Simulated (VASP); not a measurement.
# Al5Si3C3N5 (P1) in VASP: single point with HSE06

Aim: the single point of Al5Si3C3N5 with HSE06.

Everything below comes from runs of VASP 6.6.1. Logs are shortened: lines on timing, memory, paths and dates and some standing lists are left out, and cuts for length are marked.

### Step 1. The cell of the first run

The typed cell holds 96 atoms: a = 9.346 Å, b = 10.762 Å, c = 10.032 Å, α = 90.00°, β = 90.00°, γ = 90.00°.

### Step 2. Single point, HSE06

File POSCAR:

```
Al5Si3C3N5
1.0
    9.3461240000      0.0000000000      0.0000000000
    0.0000000000     10.7615490000      0.0000000000
    0.0000000000      0.0000000000     10.0322040000
Al Si N C
30 18 30 18
Direct
    0.1654460000      0.0839670000      0.2539960000
    0.1675940000      0.0790740000      0.7400050000
    0.0061710000      0.3301280000      0.2450570000
    0.4945520000      0.0888940000      0.2467160000
    0.3341880000      0.3313520000      0.2457690000
    0.3397860000      0.3370840000      0.7462480000
    0.1698980000      0.5834620000      0.2434550000
    0.0005720000      0.8324130000      0.7507000000
    0.8394490000      0.0895000000      0.2449250000
    0.6642440000      0.3324180000      0.2496930000
    0.5025210000      0.5832560000      0.2474420000
    0.3325650000      0.8328110000      0.2476880000
    0.3309290000      0.8332010000      0.7482470000
    0.8289360000      0.5821940000      0.2553470000
    0.8302620000      0.5806840000      0.7490440000
    0.6667820000      0.8373130000      0.2535090000
    0.6684120000      0.8381280000      0.7502390000
    0.0079620000      0.1665640000      0.9993450000
    0.3250640000      0.1695640000      0.9990330000
    0.0013310000      0.6639460000      0.4981330000
    0.6661900000      0.1678430000      0.4985180000
    0.5032290000      0.4191720000      0.4949800000
    0.4987220000      0.4173110000      0.0027010000
    0.1656850000      0.9139510000      0.4927140000
    0.1634320000      0.9208390000      0.0005740000
    0.8311470000      0.4149240000      0.4853470000
    0.8329450000      0.4144660000      0.0121780000
    0.6649250000      0.6708940000      0.4966370000
    0.4967150000      0.9172240000      0.4997000000
    0.8354180000      0.9233290000      0.4947440000
    0.9949240000      0.3346380000      0.7515010000
    0.5034400000      0.0824270000      0.7444490000
    0.1653820000      0.5852520000      0.7461730000
    0.0007590000      0.8333550000      0.2458960000
    0.8321480000      0.0810180000      0.7498220000
    0.6682250000      0.3285870000      0.7520600000
    0.5050070000      0.5836910000      0.7472530000
    0.0013440000      0.1685890000      0.4983630000
    0.3337040000      0.1656530000      0.4985660000
    0.1683280000      0.4171720000      0.4993590000
    0.1678890000      0.4140740000      0.9987000000
    0.9902750000      0.6694910000      0.0049670000
    0.6708090000      0.1627270000      0.9968620000
    0.3355370000      0.6620320000      0.4985570000
    0.3435440000      0.6718010000      0.9994940000
    0.6665000000      0.6693460000      0.0089790000
    0.5020490000      0.9166930000      0.0037790000
    0.8359140000      0.9149200000      0.0052420000
    0.0033450000      0.1674570000      0.1844780000
    0.9900170000      0.1766620000      0.6884960000
    0.3454280000      0.1659510000      0.6907770000
    0.1669610000      0.4208770000      0.1733430000
    0.1541470000      0.4184850000      0.6860240000
    0.9992540000      0.6713430000      0.1828850000
    0.0040160000      0.6559240000      0.6942450000
    0.6681140000      0.1595580000      0.1707500000
    0.3298710000      0.6689290000      0.1714810000
    0.8337930000      0.4076260000      0.6941630000
    0.6652660000      0.6703530000      0.6944810000
    0.5024930000      0.9186330000      0.1769870000
    0.5014830000      0.9235160000      0.6975130000
    0.8393690000      0.9150560000      0.1851920000
    0.8333970000      0.9235270000      0.6891360000
    0.1690410000      0.0835220000      0.9277000000
    0.0133820000      0.3329000000      0.4500570000
    0.5053470000      0.0754530000      0.9320350000
    0.3219450000      0.3304030000      0.4568130000
    0.3228790000      0.3425130000      0.9330640000
    0.1655340000      0.5866190000      0.9375820000
    0.9928390000      0.8268520000      0.4250570000
    0.6661350000      0.3318590000      0.4408820000
    0.6675680000      0.3210450000      0.9342220000
    0.3348810000      0.8211180000      0.4397340000
    0.3473170000      0.8336140000      0.9456310000
    0.8336760000      0.5853990000      0.4494720000
    0.8304330000      0.5905570000      0.9423180000
    0.6678510000      0.8399810000      0.4430840000
    0.6655610000      0.8384010000      0.9469560000
    0.3277380000      0.1664130000      0.1841410000
    0.6687990000      0.1647110000      0.7001240000
    0.4978430000      0.4158120000      0.1904570000
    0.5168550000      0.4199550000      0.6967630000
    0.3329540000      0.6559800000      0.6903450000
    0.1579670000      0.9114670000      0.1948500000
    0.1642770000      0.9112110000      0.6858480000
    0.8384400000      0.4143800000      0.2011310000
    0.6705370000      0.6748960000      0.1843100000
    0.1657470000      0.0941800000      0.4555720000
    0.0079610000      0.3425260000      0.9300940000
    0.4917250000      0.0869350000      0.4421490000
    0.1722850000      0.5761670000      0.4393230000
    0.9874720000      0.8255610000      0.9444180000
    0.8436510000      0.0936390000      0.4383770000
    0.8299200000      0.0753910000      0.9365910000
    0.4946180000      0.5903530000      0.4416530000
    0.5054490000      0.5952650000      0.9332060000
```

File INCAR.step1:

```
PREC = Accurate ; ENCUT = 520
EDIFF = 1E-5 ; ISMEAR = -1
SIGMA = 0.05 ; LREAL = Auto
LASPH = T ; NELM = 80
ALGO = Normal ; ISIF = 2
LWAVE = T ; LCHARG = F
NBANDS = 246 ; GGA = PE
LUSENCCL = F
```

File INCAR.step2:

```
PREC = Accurate ; ENCUT = 520
EDIFF = 1E-6 ; ISMEAR = -1
SIGMA = 0.05 ; LREAL = Auto
LASPH = T ; NELM = 80
ALGO = Normal ; ISIF = 2
LWAVE = F ; LCHARG = F
GGA = PE ; LHFCALC = T
HFSCREEN = 0.2079 ; PRECFOCK = Fast
NBANDS = 246 ; ISTART = 1
LUSENCCL = F
```

File KPOINTS:

```
Automatic mesh
0
Gamma
  1 1 1
```

Potentials or basis: VASP PAW PBE potentials, release 64 (Al, Si, N, C).

On the command line:

```
$ cat potpaw_PBE.64/Al/POTCAR potpaw_PBE.64/Si/POTCAR potpaw_PBE.64/N/POTCAR potpaw_PBE.64/C/POTCAR > POTCAR
$ cp INCAR.step1 INCAR
$ mpirun -np 1 vasp_gam > vasp.out
$ cp INCAR.step2 INCAR
$ mpirun -np 1 vasp_gam > vasp.out
```

OUTCAR:

```text
PREC = Accurate
   ENCUT = 520
   EDIFF = 1E-6
   ISMEAR = -1
   LREAL = Auto
   LASPH = T
   NELM = 80
   ISIF = 2
   GGA = PE
   LHFCALC = T
   HFSCREEN = 0.2079
   PRECFOCK = Fast
   ISTART = 1

 ion  position               nearest neighbor table
   1  0.165  0.084  0.254-  79 1.89  49 1.89  84 1.95  88 2.03  24 3.01  38 3.03   3 3.04  39 3.04
                             9 3.05   4 3.08  18 3.08  25 3.09   5 3.10  19 3.10  34 3.11  12 3.12
   2  0.168  0.079  0.740-  64 1.88  85 1.89  51 1.97  50 2.03  39 3.02  38 3.04  24 3.05  13 3.06
                             8 3.08  25 3.12  35 3.14  32 3.14  19 3.14  18 3.14  31 3.19   6 3.21
   3  0.006  0.330  0.245-  49 1.85  86 1.86  52 1.93  65 2.06  27 2.98   9 3.02  18 3.03  41 3.03
                             1 3.04  26 3.05   5 3.07  38 3.08  40 3.11   7 3.13  14 3.18  10 3.20
   4  0.495  0.089  0.247-  79 1.88  56 1.95  90 1.96  60 1.96   5 3.01  39 3.05  47 3.06  10 3.06
                            19 3.07   1 3.08  43 3.10  21 3.11  29 3.14  12 3.14  16 3.15   9 3.22
   5  0.334  0.331  0.246-  81 1.86  79 1.88  52 1.97  67 2.12   4 3.01  19 3.03  23 3.03  41 3.06
                             3 3.07  10 3.09   1 3.10  39 3.10  22 3.10   7 3.12  40 3.12  11 3.13
   6  0.340  0.337  0.746-  68 1.88  51 1.92  82 1.94  53 2.04  37 3.07  36 3.07  40 3.07  22 3.08
                            23 3.09  39 3.10  41 3.11  19 3.11  33 3.13  32 3.14   2 3.21  31 3.22
   7  0.170  0.583  0.243-  52 1.89  57 1.90  54 1.95  91 1.97  41 3.06  42 3.07  12 3.08  45 3.09
                            44 3.11  11 3.11   5 3.12  34 3.12  20 3.12   3 3.13  40 3.13  14 3.19
   8  0.001  0.832  0.751-  85 1.87  63 1.95  92 1.95  55 1.98  33 3.07   2 3.08  25 3.08  13 3.09
                            42 3.10  35 3.10  17 3.11  48 3.11  20 3.12  24 3.14  15 3.14  30 3.15
   9  0.839  0.090  0.245-  49 1.85  56 1.92  93 1.94  62 1.97   3 3.02  18 3.04   1 3.05  43 3.05
[... 41 lines left out ...]
  30  0.835  0.923  0.495-  77 1.88  93 1.92  70 1.93  63 1.95  16 3.03  38 3.06  21 3.07  35 3.07
                             9 3.08  24 3.09  34 3.09  17 3.14  28 3.15   8 3.15  29 3.17  20 3.19
  31  0.995  0.335  0.752-  58 1.79  89 1.80  50 1.81  53 1.86  36 3.05  15 3.06  18 3.08  41 3.08
                            38 3.11  35 3.12  40 3.13  33 3.13  27 3.14   2 3.19  26 3.20   6 3.22
  32  0.503  0.082  0.744-  61 1.77  51 1.81  80 1.84  66 1.88  29 3.03  21 3.04  17 3.05  36 3.07
                            39 3.07  35 3.07  43 3.10  13 3.13   6 3.14   2 3.14  19 3.19
  33  0.165  0.585  0.746-  55 1.77  83 1.83  53 1.90  69 1.92  20 3.04  44 3.06  40 3.07   8 3.07
                            13 3.08   6 3.13  41 3.13  15 3.13  31 3.13
  34  0.001  0.833  0.246-  84 1.77  70 1.80  62 1.85  54 1.85  42 2.99  48 3.00  25 3.04  24 3.04
                            30 3.09  12 3.10   1 3.11  20 3.12   7 3.12  16 3.12   9 3.14  14 3.15
  35  0.832  0.081  0.750-  63 1.80  80 1.84  94 1.87  50 1.90  17 3.03  43 3.03  30 3.07  32 3.07
                            36 3.07  21 3.10   8 3.10  38 3.12  48 3.12  31 3.12  18 3.13   2 3.14
  36  0.668  0.329  0.752-  82 1.81  72 1.83  80 1.84  58 1.86  43 3.04  31 3.05  32 3.07   6 3.07
                            35 3.07  21 3.08  15 3.11  23 3.12  37 3.14  22 3.16  27 3.17  26 3.22
  37  0.505  0.584  0.747-  82 1.84  59 1.84  96 1.87  83 1.88  15 3.04   6 3.07  28 3.07  44 3.07
                            22 3.09  45 3.10  23 3.13  17 3.14  13 3.14  36 3.14
  38  0.001  0.169  0.498-  93 1.78  88 1.79  65 1.84  50 1.91   1 3.03   2 3.04  30 3.06   9 3.08
                             3 3.08  26 3.09  40 3.10  31 3.11  39 3.11  35 3.12  21 3.13  24 3.14
  39  0.334  0.166  0.499-  90 1.79  88 1.80  67 1.83  51 1.93   2 3.02   1 3.04   4 3.05  32 3.07
                            29 3.08   6 3.10   5 3.10  38 3.11  21 3.11  40 3.12  24 3.13  22 3.16
  40  0.168  0.417  0.499-  67 1.77  65 1.78  91 1.81  53 1.88  44 3.06  33 3.07   6 3.07  20 3.08
                            38 3.10   3 3.11  39 3.12   5 3.12   7 3.13  22 3.13  31 3.13  26 3.15
  41  0.168  0.414  0.999-  52 1.75  68 1.77  89 1.82  69 1.96  19 3.01   3 3.03  18 3.05   5 3.06
                             7 3.06  31 3.08  23 3.09   6 3.11  33 3.13  27 3.13
  42  0.990  0.669  0.005-  92 1.79  54 1.79  76 1.83  69 1.98  34 2.99  48 3.01  46 3.03   7 3.07
                            14 3.08   8 3.10  27 3.11  15 3.12  25 3.15
  43  0.671  0.163  0.997-  56 1.74  72 1.82  94 1.86  66 1.92  35 3.03  36 3.04   9 3.05  48 3.08
                            47 3.08  32 3.10   4 3.10  27 3.11  10 3.13  18 3.15  23 3.18  19 3.23
  44  0.336  0.662  0.499-  95 1.77  73 1.81  91 1.88  83 1.93  22 3.05  33 3.06  40 3.06  37 3.07
                            28 3.08  11 3.08   7 3.11  13 3.11  12 3.12  20 3.12  29 3.13  24 3.14
[... 355 lines left out ...]
     AMIX     =   0.40;   BMIX     =  1.00
     AMIX_MAG =   1.60;   BMIX_MAG =  1.00
  volume/ion in A,a.u.               =      10.51        70.93
  Fermi-wavevector in a.u.,A,eV,Ry     =   1.186363  2.241901 19.149625  1.407458
  Thomas-Fermi vector in A             =   2.322537
   LORBIT       =      0    0 simple, 1 ext, 2 COOP (PROOUT), +10 PAW based schemes
   GGA     = PE    functional components
   LHFCALC =     T    Hartree Fock is set to
   PRECFOCK=fast      Normal, Fast or Accurate (Low or Medium for compatibility)
   ENCUT4O =  -1.0   cutoff for four orbital integrals eV
   NKREDX  =     1    reduce k-point grid by
   NKREDY  =     1    reduce k-point grid by
   NKREDZ  =     1    reduce k-point grid by
   AEXX    =    0.2500 exact exchange contribution
   HFSCREEN=    0.2079 screening length (either q_TF or 0.3 A-1)
   HFSCREENC=   0.2079 screening length for correlation (either q_TF or 0.3 A-1)
   ENCUTFOCK=  -1.0 apply spherical cutoff to Coloumb kernel
   IVDW    =     0    specifies the selected vdW correction
   LEPSILON=     F    determine dielectric tensor
   LRPA    =     F    only Hartree local field effects (RPA)
 non-spin polarized calculation
  energy-cutoff  :      520.00
  volume of cell :     1009.03
 maximum number of plane-waves:     13602
 NGX is ok and might be reduce to    70

 number of electron     384.0000007 magnetization

 Free energy of the ion-electron system (eV)
  ---------------------------------------------------
  ext. energy  EPLUGINS =         0.00000000
  ---------------------------------------------------
  free energy    TOTEN  =      -815.33149956 eV

  energy without entropy =     -815.33149956  energy(sigma->0) =     -815.33149956

 E-fermi :   8.8127     XC(G=0):  -9.1014

 val. band max:        7.5543510359   @ k =   0.0000   0.0000   0.0000
 cond. band min:      10.6714449706   @ k =   0.0000   0.0000   0.0000
 fundamental gap:      3.1170939348
 Fermi energy:         8.8127298480

 k-point     1 :       0.0000    0.0000    0.0000
  band No.  band energies     occupation
      1     -12.4719      2.00000
      2     -12.1702      2.00000
      3     -11.8130      2.00000
      4     -11.3931      2.00000
      5     -11.2397      2.00000
      6     -11.0788      2.00000
[... 196 lines left out ...]
    203      11.9446      0.00000
    204      12.0250      0.00000
 [bands above 204 left out]

------------------------ aborting loop because EDIFF is reached ----------------------------------------

  FORCE on cell =-STRESS in cart. coord.  units (eV):
  Direction    XX          YY          ZZ          XY          YZ          ZX
  --------------------------------------------------------------------------------------
  -------------------------------------------------------------------------------------
  Total       -6.7127475    -17.5595272    -15.0814364     -1.9672984      0.2667424     -1.3656565
  in kB      -10.6587975    -27.8817943    -23.9469722     -3.1237635      0.4235455     -2.1684498
  external PRESSURE =     -20.8291880 kB  Pullay stress =       0.0000000 kB

 VOLUME and BASIS-vectors are now :
 -----------------------------------------------------------------------------
  energy-cutoff  :      520.00
  volume of cell :     1009.03
      direct lattice vectors                 reciprocal lattice vectors
     9.346124000  0.000000000  0.000000000     0.106996226  0.000000000  0.000000000
     0.000000000 10.761549000  0.000000000     0.000000000  0.092923426  0.000000000
     0.000000000  0.000000000 10.032204000     0.000000000  0.000000000  0.099678994

 POSITION                                       TOTAL-FORCE (eV/Angst)
 -----------------------------------------------------------------------------------
      1.54628      0.90361      2.54814         0.025615      0.084324     -0.133950
      1.56635      0.85096      7.42388         0.042419     -0.060822      0.046997
      0.05767      3.55269      2.45846        -0.088453      0.044423     -0.128883
      4.62214      0.95664      2.47511        -0.073002      0.064869     -0.058015
      3.12336      3.56586      2.46560         0.081393     -0.004783     -0.150813
      3.17568      3.62755      7.48651         0.081251      0.018058      0.034063
[... 88 lines left out ...]
      4.62276      6.35311      4.43075        -0.067122      0.168174      0.086839
      4.72399      6.40597      9.36211        -0.054397      0.183652      0.039257
 -----------------------------------------------------------------------------------
    total drift:                               -0.029254      0.019057      0.020670

  FREE ENERGIE OF THE ION-ELECTRON SYSTEM (eV)
  ---------------------------------------------------
  free  energy   TOTEN  =      -815.3314995587 eV

  energy  without entropy=     -815.3314995587  energy(sigma->0) =     -815.33149956
```

Run time: 11 min. Hardware: 1 × NVIDIA H100 80GB with 1 thread of AMD EPYC 7R13 (Zen 3), shared host; peak memory 1.7 GiB.

What came out:

```yaml
Free_energy: -815.3315 eV
Pressure: -2.1 GPa
Largest_force: 0.315 eV/Å
Band_gap_on_the_k_mesh: 3.12 eV
```

Forces on the atoms (eV/Å):
```
Al   0.026  0.084 -0.134
Al   0.042 -0.061  0.047
Al  -0.088  0.044 -0.129
Al  -0.073  0.065 -0.058
Al   0.081 -0.005 -0.151
Al   0.081  0.018  0.034
Al   0.038  0.018 -0.054
Al   0.078  0.098 -0.041
Al   0.064  0.087 -0.045
Al   0.014  0.161 -0.018
Al   0.018 -0.029  0.020
Al  -0.079  0.012 -0.037
Al  -0.050  0.091 -0.081
Al  -0.033 -0.029 -0.042
Al  -0.002  0.079 -0.037
Al   0.009 -0.059 -0.033
Al  -0.024  0.025 -0.089
Al   0.052 -0.069  0.002
Al  -0.123 -0.054  0.059
Al  -0.070 -0.063 -0.100
Al   0.002  0.003 -0.129
Al   0.047 -0.011 -0.028
Al  -0.045 -0.027  0.030
Al   0.025 -0.044  0.060
Al  -0.040  0.022  0.009
Al  -0.077 -0.031 -0.087
Al   0.047 -0.044  0.009
Al  -0.038 -0.089 -0.084
Al   0.024 -0.018 -0.072
Al  -0.033 -0.033 -0.054
Si  -0.088  0.013 -0.020
Si   0.003  0.006 -0.022
Si  -0.082  0.062 -0.053
Si   0.042  0.058  0.015
Si  -0.056 -0.003 -0.038
Si   0.020  0.041 -0.004
Si   0.031 -0.008  0.002
Si   0.048 -0.093 -0.090
Si  -0.047 -0.070 -0.073
Si   0.015 -0.104 -0.047
Si   0.040 -0.081  0.022
Si  -0.098  0.116 -0.015
Si  -0.006  0.029  0.062
Si   0.116 -0.046 -0.139
Si   0.058  0.042  0.102
Si   0.008 -0.067  0.016
Si  -0.010 -0.076  0.054
Si   0.015 -0.059 -0.014
N   -0.060 -0.026  0.037
N   -0.020  0.026  0.000
N    0.050 -0.101 -0.009
N   -0.024 -0.033 -0.185
N   -0.051  0.032  0.000
N    0.036  0.036 -0.084
N    0.083 -0.158  0.093
N    0.031 -0.096 -0.143
N   -0.038 -0.018 -0.180
N    0.092 -0.159  0.195
N    0.009 -0.077  0.111
N    0.014 -0.057 -0.185
N    0.066  0.063  0.107
N    0.045 -0.107 -0.081
N   -0.058  0.040  0.100
N    0.019  0.098  0.050
N    0.071  0.020  0.097
N    0.084 -0.030 -0.009
N   -0.112  0.002  0.144
N   -0.079  0.118  0.049
N   -0.006  0.036 -0.075
N   -0.001  0.012 -0.088
N    0.048  0.049  0.033
N   -0.010 -0.106 -0.059
N   -0.001 -0.038  0.049
N    0.129 -0.014  0.091
N    0.050  0.085  0.069
N    0.088  0.173  0.114
N    0.013  0.037  0.033
N   -0.029  0.076  0.113
C    0.037 -0.052  0.011
C   -0.005 -0.070  0.126
C   -0.036 -0.082  0.002
C   -0.029 -0.039  0.140
C   -0.037 -0.133  0.084
C   -0.046 -0.168  0.064
C    0.003 -0.095  0.107
C    0.048 -0.085  0.053
C    0.010 -0.021 -0.096
C   -0.029  0.266  0.166
C    0.037  0.097 -0.044
C   -0.055  0.128  0.094
C   -0.037  0.009  0.095
C   -0.058 -0.040  0.072
C    0.064  0.121  0.070
C   -0.072  0.034  0.017
C   -0.067  0.168  0.087
C   -0.054  0.184  0.039
```

Levels at points of the mesh, in eV from the valence-band top:
```csv
k point,band 189,band 190,band 191,band 192,band 193,band 194,band 195,band 196
"(0.00, 0.00, 0.00)",-0.56,-0.54,-0.37,0.00,3.12,3.36,3.51,3.61
```

Caveat: the k points lie up to 0.67 Å⁻¹ apart; the PAW data sets were made with another functional, which shifts forces and pressure a little. A k mesh can miss the band edges.
